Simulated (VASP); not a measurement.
# Hf: single point with PBE

Crystal: Hf.

```
Hf
1.0
     0.00000    2.23127    2.26483
     2.23127    0.00000    2.26483
     2.23127    2.23127    0.00000
Hf
1
Cartesian
  0.0000 0.0000 0.0000
```

This cell differs from its parent crystal: z stretched by +1 % at fixed volume.

* Program: VASP 6.6.1
* Task: single point
* Functional: PBE
* Potentials or basis: VASP PAW PBE potentials, release 64 (Hf_pv)
* Cutoff: 520 eV
* k mesh: 13 × 13 × 13
* Occupations: fermi-dirac, width 0.05 eV
* Spin: no spin polarisation

| Item | Value |
| --- | --- |
| Pressure | -0.4 GPa |
| Band gap on the k mesh | zero (band 5 reaches 5.97 eV, above the bottom of band 6 at 4.08 eV) |

Stress tensor (GPa, compression positive):
```
-0.15  0.00  0.00
 0.00 -0.15  0.00
 0.00  0.00 -0.98
```

Levels at points of the mesh, in eV from the Fermi level:
| k point | band 3 | band 4 | band 5 | band 6 | band 7 | band 8 |
| --- | --- | --- | --- | --- | --- | --- |
| (0.00, 0.00, 0.00) | -30.04 | -7.18 | 1.30 | 1.47 | 1.47 | 4.04 |

Run time: 24 s on 1 thread of AMD EPYC 9R45 96-Core Processor (Zen 5) (shared host), peak memory 0.14 GiB.

Caveat: spin-orbit coupling is left out, which moves the levels of the heavy elements.
